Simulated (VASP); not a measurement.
# CoSn (P6/mmm) in VASP: a series of runs

CoSn is run at these levels: PBEsol; tasks: single point.

Everything below comes from runs of VASP 6.6.1. Logs are shortened: lines on timing, memory, paths and dates and some standing lists are left out, and cuts for length are marked.

### 1 The cell of the first run

It takes space group P6/mmm (No. 191, hexagonal). Conventional cell: a = 5.637 Å, b = 5.637 Å, c = 3.835 Å, α = 90.00°, β = 90.00°, γ = 120.00°. Co (site symmetry mmm) has 6 Sn at 2.51 to 2.82 Å and 4 Co at 2.82 Å within 3.3 Å. Within 3.3 Å of Sn (site symmetry -6m2) lie 6 Co at 2.51 Å and 3 Sn at 3.25 Å. Sn (site symmetry 6/mmm) has 6 Co at 2.82 Å and 14 Sn at 3.78 to 3.83 Å within 3.9 Å.

### 2 Single point, PBEsol (strain +0.080 along x and y, -0.080 along z)

INCAR

```
SYSTEM = CoSn
PREC = Accurate
ENCUT = 520
EDIFF = 1E-6
ISMEAR = 0
SIGMA = 0.15
LREAL = .FALSE.
LASPH = .TRUE.
NELM = 60
ALGO = Fast
ISIF = 2
LWAVE = .FALSE.
LCHARG = .FALSE.
GGA = PS
NBANDS = 44
```

KPOINTS

```
Automatic mesh
0
G
  12 12 12
  0 0 0
```

POSCAR

```
CoSn
1.0
    5.6372930899      0.0000000000      0.0000000000
   -2.8186465450      4.8820390244      0.0000000000
    0.0000000000      0.0000000000      3.8349941347
Co Sn
3 3
Direct
    0.0000000000      0.5000000000      0.0000000000
    0.5000000000      0.5000000000      0.0000000000
    0.5000000000      0.0000000000      0.0000000000
    0.6666666667      0.3333333333      0.5000000000
    0.3333333333      0.6666666667      0.5000000000
    0.0000000000      0.0000000000      0.0000000000
```

Potentials or basis: VASP PAW PBE potentials, release 64 (Co, Sn_d).

Launch:

```console
$ cat potpaw_PBE.64/Co/POTCAR potpaw_PBE.64/Sn_d/POTCAR > POTCAR
$ mpirun -np 1 vasp_std > vasp.out
```

OUTCAR:

```text
SYSTEM = CoSn
   PREC = Accurate
   ENCUT = 520
   EDIFF = 1E-6
   ISMEAR = 0
   LREAL = .FALSE.
   LASPH = .TRUE.
   NELM = 60
   ISIF = 2
   GGA = PS

 ion  position               nearest neighbor table
   1  0.000  0.500  0.000-   4 2.51   5 2.51   4 2.51   5 2.51   3 2.82   3 2.82   6 2.82   6 2.82
                             2 2.82   2 2.82
   2  0.500  0.500  0.000-   4 2.51   5 2.51   4 2.51   5 2.51   6 2.82   6 2.82   3 2.82   3 2.82
                             1 2.82   1 2.82
   3  0.500  0.000  0.000-   4 2.51   5 2.51   4 2.51   5 2.51   1 2.82   1 2.82   2 2.82   2 2.82
                             6 2.82   6 2.82
   4  0.667  0.333  0.500-   3 2.51   3 2.51   1 2.51   1 2.51   2 2.51   2 2.51   5 3.25   5 3.25
                             5 3.25
   5  0.333  0.667  0.500-   3 2.51   3 2.51   1 2.51   1 2.51   2 2.51   2 2.51   4 3.25   4 3.25
                             4 3.25
   6  0.000  0.000  0.000-   2 2.82   2 2.82   1 2.82   1 2.82   3 2.82   3 2.82

  LATTYP: Found a hexagonal cell.
 ALAT       =     5.6372930899
 C/A-ratio  =     0.6802900033

  Lattice vectors:

 A1 = (   5.6372930899,   0.0000000000,   0.0000000000)
 A2 = (  -2.8186465450,   4.8820390244,   0.0000000000)
 A3 = (   0.0000000000,   0.0000000000,   3.8349941347)

Analysis of symmetry for initial positions (statically):
=====================================================================
 Subroutine PRICEL returns:
 Original cell was already a primitive cell.

 Routine SETGRP: Setting up the symmetry group for a
 hexagonal supercell.

 Subroutine GETGRP returns: Found 24 space group operations
 (whereof 24 operations were pure point group operations)
 out of a pool of 24 trial point group operations.

The static configuration has the point symmetry D_6h.

Analysis of symmetry for dynamics (positions and initial velocities):
=====================================================================
 Subroutine PRICEL returns:
 Original cell was already a primitive cell.

 Routine SETGRP: Setting up the symmetry group for a
 hexagonal supercell.

 Subroutine GETGRP returns: Found 24 space group operations
 (whereof 24 operations were pure point group operations)
 out of a pool of 24 trial point group operations.

The dynamic configuration has the point symmetry D_6h.

 Subroutine INISYM returns: Found 24 space group operations
 (whereof 24 operations are pure point group operations),
 and found     1 'primitive' translations

----------------------------------------------------------------------------------------

                                     Primitive cell

  volume of cell :     105.5447

  direct lattice vectors                    reciprocal lattice vectors
     5.637293090  0.000000000  0.000000000     0.177390103  0.102416224  0.000000000
    -2.818646545  4.882039024  0.000000000     0.000000000  0.204832447  0.000000000
     0.000000000  0.000000000  3.834994135     0.000000000  0.000000000  0.260756592

  length of vectors
     5.637293090  5.637293090  3.834994135     0.204832447  0.204832447  0.260756592

  position of ions in fractional coordinates (direct lattice)
     0.000000000  0.500000000  0.000000000
     0.500000000  0.500000000  0.000000000
     0.500000000  0.000000000  0.000000000
     0.666666667  0.333333333  0.500000000
     0.333333333  0.666666667  0.500000000
     0.000000000  0.000000000  0.000000000

  ion indices of the primitive-cell ions
   primitive index   ion index
                 1           1
                 2           2
                 3           3
                 4           4
                 5           5
                 6           6

----------------------------------------------------------------------------------------

 KPOINTS: Automatic mesh

Automatic generation of k-mesh.
 Grid dimensions read from file:
 generate k-points for:   12   12   12

 Generating k-lattice:

  Cartesian coordinates                     Fractional coordinates (reciprocal lattice)
     0.014782509  0.008534685  0.000000000     0.083333333  0.000000000  0.000000000
     0.000000000  0.017069371  0.000000000     0.000000000  0.083333333  0.000000000
     0.000000000  0.000000000  0.021729716     0.000000000  0.000000000  0.083333333

  Length of vectors
     0.017069371  0.017069371  0.021729716

  Shift w.r.t. Gamma in fractional coordinates (k-lattice)
     0.000000000  0.000000000  0.000000000

 Subroutine IBZKPT returns following result:
 ===========================================

 Found    133 irreducible k-points:

 Following reciprocal coordinates:
            Coordinates               Weight
  0.000000  0.000000  0.000000      1.000000
  0.083333 -0.000000  0.000000      6.000000
  0.166667 -0.000000  0.000000      6.000000
  0.250000  0.000000  0.000000      6.000000
  0.333333  0.000000  0.000000      6.000000
  0.416667 -0.000000  0.000000      6.000000
[... 16 lines left out ...]
  0.250000  0.000000  0.083333     12.000000
  0.333333  0.000000  0.083333     12.000000
 [... further k-points ...]
   k-points           NKPTS =    133   k-points in BZ     NKDIM =    133   number of bands    NBANDS=     44
   number of dos      NEDOS =    301   number of ions     NIONS =      6
   total plane-waves  NPLWV =  52920
   dimension x,y,z NGX =    42 NGY =   42 NGZ =   30
   dimension x,y,z NGXF=    84 NGYF=   84 NGZF=   60
   ions per type =               3   3
   NGX,Y,Z   is equivalent  to a cutoff of  12.39, 12.39, 13.00 a.u.
   NGXF,Y,Z  is equivalent  to a cutoff of  24.77, 24.77, 26.01 a.u.
 SYSTEM =  CoSn
   PREC   = accura    normal or accurate (medium, high low for compatibility)
   ISTART =      0    job   : 0-new  1-cont  2-samecut
   ICHARG =      2    charge: 1-file 2-atom 10-const
   ISPIN  =      1    spin polarized calculation?
   LNONCOLLINEAR =      F non collinear calculations
   LSORBIT =      F    spin-orbit coupling
   LASPH  =      T    aspherical Exc in radial PAW
   ENCUT  =  520.0 eV  38.22 Ry    6.18 a.u.  10.48 10.48  7.13*2*pi/ulx,y,z
   NELM   =     60;   NELMIN=  2; NELMDL= -5     # of ELM steps
   EDIFF  = 0.1E-05   stopping-criterion for ELM
   LREAL  =      F    real-space projection
   EDIFFG = 0.1E-04   stopping-criterion for IOM
   NSW    =      0    number of steps for IOM
   IBRION =     -1    ionic relax: 0-MD 1-quasi-New 2-CG
   NFREE  =      0    steps in history (QN), initial steepest desc. (CG)
   ISIF   =      2    stress and relaxation
   ISYM   =      2    0-nonsym 1-usesym 2-fastsym
   POTIM  = 0.5000    time-step for ionic-motion
   TEBEG  =    0.0;   TEEND  =   0.0 temperature during run
   PSTRESS=    0.0 pullay stress
   NELECT =      69.0000    total number of electrons
   NUPDOWN=      -1.0000    fix difference up-down
   EMIN   =  10.00;   EMAX   =-10.00  energy-range for DOS
   EFERMI =   0.00;   METHOD = LEGACY
   ISMEAR =     0;   SIGMA  =   0.15  broadening in eV -4-tet -1-fermi 0-gaus
   EFERMI_NEDOS =   21; number of points for ismear=-14 and -15
   IALGO  =     68    algorithm
   IMIX   =      4    mixing-type and parameters
     AMIX     =   0.40;   BMIX     =  1.00
     AMIX_MAG =   1.60;   BMIX_MAG =  1.00
  volume/ion in A,a.u.               =      17.59       118.71
  Fermi-wavevector in a.u.,A,eV,Ry     =   1.420842  2.685001 27.467318  2.018791
  Thomas-Fermi vector in A             =   2.541714
   LORBIT       =      0    0 simple, 1 ext, 2 COOP (PROOUT), +10 PAW based schemes
   GGA     = PS    functional components
   LHFCALC =     F    Hartree Fock is set to
   AEXX    =    0.0000 exact exchange contribution
   IVDW    =     0    specifies the selected vdW correction
   LEPSILON=     F    determine dielectric tensor
   LRPA    =     F    only Hartree local field effects (RPA)
 non-spin polarized calculation
 RMM-DIIS sequential band-by-band and
 Gauss-broadening in eV      SIGMA  =   0.15
  energy-cutoff  :      520.00
  volume of cell :      105.54
 maximum number of plane-waves:      2871
 NGX is ok and might be reduce to    42
   NGX = 21   NGY = 21   NGZ = 15

 number of electron      69.0000008 magnetization

 Free energy of the ion-electron system (eV)
  ---------------------------------------------------
  ext. energy  EPLUGINS =         0.00000000
  ---------------------------------------------------
  free energy    TOTEN  =       -35.88917849 eV

  energy without entropy =      -35.83869841  energy(sigma->0) =      -35.86393845

 E-fermi :   9.2258     XC(G=0): -11.7298

 val. band max:        9.2244913771   @ k =   0.3333   0.2500   0.2500
 cond. band min:       9.2258401839   @ k =   0.0000   0.0000   0.0000
 fundamental gap:      0.0013488068
 Fermi energy:         9.2257757839

 k-point     1 :       0.0000    0.0000    0.0000
  band No.  band energies     occupation
      1     -12.2628      2.00000
      2     -12.1636      2.00000
      3     -12.1636      2.00000
      4     -12.0331      2.00000
      5     -12.0331      2.00000
      6     -11.8768      2.00000
[... 36 lines left out ...]
     43      16.3163      0.00000
     44      16.8746      0.00000

 k-point     2 :       0.0833   -0.0000    0.0000
  band No.  band energies     occupation
      1     -12.2626      2.00000
      2     -12.1637      2.00000
      3     -12.1635      2.00000
      4     -12.0331      2.00000
      5     -12.0330      2.00000
      6     -11.8802      2.00000
[... 36 lines left out ...]
     43      15.8558      0.00000
     44      16.2437      0.00000

 k-point     3 :       0.1667   -0.0000    0.0000
  band No.  band energies     occupation
      1     -12.2621      2.00000
      2     -12.1638      2.00000
      3     -12.1632      2.00000
      4     -12.0330      2.00000
      5     -12.0324      2.00000
      6     -11.8881      2.00000
[... 36 lines left out ...]
     43      15.0940      0.00000
     44      16.0430      0.00000

 k-point     4 :       0.2500    0.0000    0.0000
  band No.  band energies     occupation
      1     -12.2615      2.00000
      2     -12.1640      2.00000
      3     -12.1628      2.00000
      4     -12.0330      2.00000
      5     -12.0317      2.00000
      6     -11.8972      2.00000
[... 882 lines left out ...]
     43      14.4881      0.00000
     44      16.1556      0.00000

 k-point    23 :       0.2500    0.0000    0.0833
  band No.  band energies     occupation
      1     -12.2588      2.00000
      2     -12.1649      2.00000
      3     -12.1637      2.00000
      4     -12.0331      2.00000
      5     -12.0320      2.00000
      6     -11.8966      2.00000
[... 36 lines left out ...]
     43      14.6115      0.00000
     44      16.0035      0.00000

 k-point    24 :       0.3333    0.0000    0.0833
  band No.  band energies     occupation
      1     -12.2582      2.00000
      2     -12.1650      2.00000
      3     -12.1632      2.00000
      4     -12.0332      2.00000
      5     -12.0312      2.00000
      6     -11.9043      2.00000
[... 36 lines left out ...]
     43      14.8104      0.00000
     44      15.7154      0.00000

 [... further k-points ...]
[... 5 lines left out ...]
  --------------------------------------------------------------------------------------
  -------------------------------------------------------------------------------------
  Total       -8.6251312     -8.6251312      6.3654548      0.0000000      0.0000000     -0.0000000
  in kB     -130.9301689   -130.9301689     96.6281034      0.0000000      0.0000000     -0.0000000
  external PRESSURE =     -55.0774114 kB  Pullay stress =       0.0000000 kB

 VOLUME and BASIS-vectors are now :
 -----------------------------------------------------------------------------
  energy-cutoff  :      520.00
  volume of cell :      105.54
      direct lattice vectors                 reciprocal lattice vectors
     5.637293090  0.000000000  0.000000000     0.177390103  0.102416224  0.000000000
    -2.818646545  4.882039024  0.000000000     0.000000000  0.204832447  0.000000000
     0.000000000  0.000000000  3.834994135     0.000000000  0.000000000  0.260756592

 POSITION                                       TOTAL-FORCE (eV/Angst)
 -----------------------------------------------------------------------------------
     -1.40932      2.44102      0.00000         0.000000      0.000000     -0.000000
      1.40932      2.44102      0.00000         0.000000      0.000000     -0.000000
      2.81865      0.00000      0.00000         0.000000      0.000000     -0.000000
      2.81865      1.62735      1.91750         0.000000     -0.000000     -0.000000
     -0.00000      3.25469      1.91750        -0.000000      0.000000      0.000000
      0.00000      0.00000      0.00000         0.000000      0.000000     -0.000000
 -----------------------------------------------------------------------------------
    total drift:                                0.000000      0.000000     -0.000000

  FREE ENERGIE OF THE ION-ELECTRON SYSTEM (eV)
  ---------------------------------------------------
  free  energy   TOTEN  =       -35.8891784931 eV

  energy  without entropy=      -35.8386984148  energy(sigma->0) =      -35.86393845
```

It took 19 min on 1 thread of Oxide Virtual Turin-like, shared host; peak memory 0.54 GiB.

Results:

| Quantity | Value |
| --- | --- |
| Free energy | -35.8892 eV |
| Pressure | -5.5 GPa |
| Band gap on the k mesh | zero (an odd number of electrons rules out a gap without spin polarisation) |

Levels at points of the mesh, in eV from the Fermi level:
```
           k point  band 32  band 33  band 34  band 35  band 36  band 37
(0.00, 0.00, 0.00)    -0.70    -0.70    -0.59     0.00     0.04     0.96
(0.50, 0.00, 0.00)    -0.76    -0.70     0.22     0.96     1.83     2.29
(0.00, 0.00, 0.50)    -0.87    -0.87    -0.76    -0.72    -0.65    -0.65
(0.50, 0.00, 0.50)    -0.81    -0.72    -0.68    -0.41    -0.41     0.07
```

Caveat: the cell differs from its parent crystal (strain +0.080 along x and y, -0.080 along z); the stress differs along the axes, from -13 to 10 GPa; the PAW data sets were made with another functional, which shifts forces and pressure a little; spin-orbit coupling is left out, which moves the levels of the heavy elements; the run has no spin polarisation. Spin polarisation is off, so any magnetic state and its effect on volume and gap are missing.

### 3 Single point, PBEsol (strain +0.000 along x and y, +0.080 along z)

INCAR

```
SYSTEM = CoSn
ALGO = Fast ; EDIFF = 1E-7
ENCUT = 520 ; GGA = PS
ISIF = 2 ; ISMEAR = 0
LASPH = .TRUE. ; LCHARG = .FALSE.
LREAL = .FALSE. ; LWAVE = .FALSE.
NBANDS = 44 ; NELM = 60
PREC = Accurate ; SIGMA = 0.15
```

KPOINTS

```
k-points
0
G
  12 12 12
  0 0 0
```

Edit POSCAR of step 2 so:

```diff
@@ -2,5 +2,5 @@
 1.0
-    5.6372930899      0.0000000000      0.0000000000
-   -2.8186465450      4.8820390244      0.0000000000
-    0.0000000000      0.0000000000      3.8349941347
+    5.2197158240      0.0000000000      0.0000000000
+   -2.6098579120      4.5204065041      0.0000000000
+    0.0000000000      0.0000000000      4.5019496363
 Co Sn
```

Potentials or basis: VASP PAW PBE potentials, release 64 (Co, Sn_d).

Launch:

```console
$ cat potpaw_PBE.64/Co/POTCAR potpaw_PBE.64/Sn_d/POTCAR > POTCAR
$ mpirun -np 1 vasp_std > vasp.out
```

Run time: 23 min. Hardware: 1 thread of Oxide Virtual Turin-like, shared host; peak memory 0.55 GiB.

Results (log left out):

```
Free energy            : -36.5352 eV
Pressure               : -8.5 GPa
Band gap on the k mesh : zero (an odd number of electrons rules out a gap without spin polarisation)
```

Stress tensor (GPa, compression positive):
```
 -4.52   0.00   0.00
  0.00  -4.52   0.00
  0.00   0.00 -16.45
```

Levels at points of the mesh, in eV from the Fermi level:
| k point | band 32 | band 33 | band 34 | band 35 | band 36 | band 37 |
| --- | --- | --- | --- | --- | --- | --- |
| (0.00, 0.00, 0.00) | -0.35 | -0.22 | -0.22 | 0.54 | 0.61 | 1.27 |
| (0.50, 0.00, 0.00) | -0.33 | -0.25 | 0.70 | 0.76 | 1.32 | 1.47 |
| (0.00, 0.00, 0.50) | -0.37 | -0.32 | -0.32 | -0.27 | -0.27 | 0.14 |
| (0.50, 0.00, 0.50) | -0.71 | -0.44 | -0.32 | -0.30 | -0.08 | 0.47 |

Caveat: the cell differs from its parent crystal (strain +0.000 along x and y, +0.080 along z); the stress differs along the axes, from -16 to -5 GPa; the PAW data sets were made with another functional, which shifts forces and pressure a little; spin-orbit coupling is left out, which moves the levels of the heavy elements; the run has no spin polarisation. Spin polarisation is off, so any magnetic state and its effect on volume and gap are missing.
